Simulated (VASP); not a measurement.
# Cu12CO: single point with PBE

System: Cu12CO, a slab with vacuum.

```xyz
14
Lattice="5.1332 0.0000 0.0000 0.0000 3.6297 0.0000 0.0000 0.0000 26.5665" Properties=species:S:1:pos:R:3 pbc="T T T"
Cu    1.2833    1.8149    8.5000
Cu    3.8499    1.8149    8.5000
Cu    2.5666    0.0000    9.7833
Cu    0.0000    0.0000    9.7833
Cu    3.8499    1.8149   11.0666
Cu    1.2833    1.8149   11.0666
Cu    0.0000    0.0000   12.3187
Cu    2.5666    0.0000   12.3434
Cu    1.2772    1.8149   13.6290
Cu    3.8560    1.8149   13.6290
Cu    2.5666    0.0000   14.9165
Cu    0.0000    0.0000   14.7667
C     2.5666    1.8149   16.0096
O     2.5666    1.8149   17.1820
```

```
Program             : VASP 6.6.1
Task                : single point
Functional          : PBE
Potentials or basis : VASP PAW PBE potentials, release 64 (Cu, C, O)
Cutoff              : 520 eV
k mesh              : 6 × 8 × 1
Occupations         : gaussian, width 0.1 eV
Spin                : no spin polarisation
```

| Property | Result |
| --- | --- |
| Largest force | 0.729 eV/Å |
| Band gap on the k mesh | zero (bands 71 and 72 overlap by 0.53 eV) |

Forces on the atoms (eV/Å):
```
Cu   0.024  0.000  0.387
Cu  -0.024  0.000  0.387
Cu   0.000  0.000 -0.400
Cu   0.000  0.000 -0.359
Cu  -0.010  0.000 -0.041
Cu   0.010  0.000 -0.041
Cu   0.000  0.000 -0.001
Cu   0.000  0.000  0.008
Cu   0.002  0.000  0.000
Cu  -0.002  0.000  0.000
Cu   0.000  0.000  0.009
Cu   0.000  0.000  0.031
C    0.000  0.000 -0.710
O    0.000  0.000  0.729
```

Levels at points of the mesh, in eV from the Fermi level:
```
           k point  band 68  band 69  band 70  band 71  band 72  band 73  band 74  band 75
(0.00, 0.00, 0.00)    -1.15    -0.26    -0.21     0.14     0.16     0.68     0.86     1.42
(0.50, 0.00, 0.00)    -1.46    -1.46    -1.32    -0.63     0.38     1.81     1.92     2.49
(0.00, 0.50, 0.00)    -1.41    -1.35    -0.71    -0.12     0.00     0.18     0.98     1.54
(0.50, 0.50, 0.00)    -1.21    -1.02    -0.63    -0.42    -0.33     0.01     0.66     0.89
```

It took 33 min on 1 thread of Oxide Virtual Turin-like Processor (shared host), peak memory 0.87 GiB.

With open d or f shells a metallic result of PBE can be an artefact of self-interaction; +U or a hybrid may open a gap.
